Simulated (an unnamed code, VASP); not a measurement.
## P: VASP beside the unnamed code

```xyz
4
Lattice="3.2837 0.0000 0.0000 0.0000 34.8570 0.0000 0.0000 0.0000 4.6784" Properties=species:S:1:pos:R:3 pbc="T T T"
P     0.0000   33.8204    2.7703
P     0.0000    1.0366    1.9081
P     1.6419    1.0366    0.4311
P     1.6419   33.8204    4.2473
```

Change from the starting cell: strain +0.0100 x Voigt [0, 0, 1, 0, 0, 0], atoms carried along.

Alike in both runs: task single point; functional PBEsol; k mesh 8 × 1 × 6; occupations gaussian, width 0.05 eV; no spin polarisation.

|  | VASP | unnamed code |
| --- | --- | --- |
| version | VASP 6.6.1 | unnamed code |
| potentials or method | VASP PAW PBE potentials, release 64 (P) | scalar-relativistic, plane waves, PAW |
| plane-wave cutoff (eV) | 520 | 420 |
| valence electrons in the cell | 20 | 20 |

|  | VASP | unnamed code | unnamed code less VASP |
| --- | --- | --- | --- |
| gap on the k mesh at the Fermi level (eV) | 0.95 | 0.94 | -0.016 |
| least direct gap on the mesh (eV) | 0.95 | 0.94 | -0.016 |
| rms of the force components (eV/Å) | 0.059 | 0.068 | +0.0086 |

VASP's potentials were made for PBE, not for PBEsol. Atom by atom the forces differ by 0.011 eV/Å (rms over components).

Run times:

- unnamed code: 9.8 s of wall time on 1 thread of an Arm Neoverse V1, started by `dft run input.yaml --threads 1 --pin off --max-ram 2560MiB --backend cpu --events-out ev --progress --plain --runs-dir out`.

Each time is that of a single run on a shared host, so it is rough. A run may also have computed things that aren't shown. The unnamed code was a development build. These times show the scale of the cost.
